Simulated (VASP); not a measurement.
## LiNbO3: single point with PBE

Crystal: LiNbO3.

```
Li Nb O
1.0
     2.62007    1.51270    4.94949
    -2.62007    1.51270    4.94949
     0.00000   -3.02540    4.94949
Li Nb O
2 2 6
Direct
  0.28159 0.28159 0.28159
  0.78159 0.78159 0.78159
  0.00049 0.00049 0.00049
  0.50049 0.50049 0.50049
  0.11046 0.35803 0.72110
  0.72110 0.11046 0.35803
  0.35803 0.72110 0.11046
  0.22110 0.85803 0.61046
  0.85803 0.61046 0.22110
  0.61046 0.22110 0.85803
```

```yaml
Program: VASP 6.6.1
Task: single point
Functional: PBE
Potentials_or_basis: VASP PAW PBE potentials, release 64 (Li_sv, Nb_sv, O)
Cutoff: 520 eV
k_mesh: 6 × 6 × 6
Occupations: gaussian, width 0.05 eV
Spin: no spin polarisation
```

```yaml
Largest_force: 0.832 eV/Å
Band_gap_on_the_k_mesh: 3.20 eV (least direct gap 3.21 eV)
```

Forces on the atoms (eV/Å):
```
Li   0.000  0.000  0.031
Li   0.000  0.000  0.031
Nb   0.000  0.000  0.826
Nb   0.000  0.000  0.826
O    0.445 -0.642 -0.286
O    0.333  0.706 -0.286
O   -0.778 -0.065 -0.286
O    0.778 -0.065 -0.286
O   -0.445 -0.642 -0.286
O   -0.333  0.706 -0.286
```

Levels at points of the mesh, in eV from the valence-band top:
| k point | band 32 | band 33 | band 34 | band 35 | band 36 | band 37 |
| --- | --- | --- | --- | --- | --- | --- |
| (0.00, 0.00, 0.00) | -0.59 | 0.00 | 0.00 | 3.21 | 3.21 | 3.77 |
| (0.50, 0.00, 0.00) | -0.37 | -0.25 | -0.25 | 3.44 | 3.44 | 4.18 |
| (0.50, 0.50, 0.00) | -0.68 | -0.51 | -0.19 | 3.30 | 3.69 | 4.02 |
| (0.50, 0.50, 0.50) | -0.28 | -0.28 | -0.28 | 4.18 | 4.18 | 4.26 |

Wall time 2.5 min on 1 thread of Intel(R) Xeon(R) 6975P-C (Granite Rapids), on a shared host, peak memory 0.38 GiB.

 A k mesh can miss the band edges.
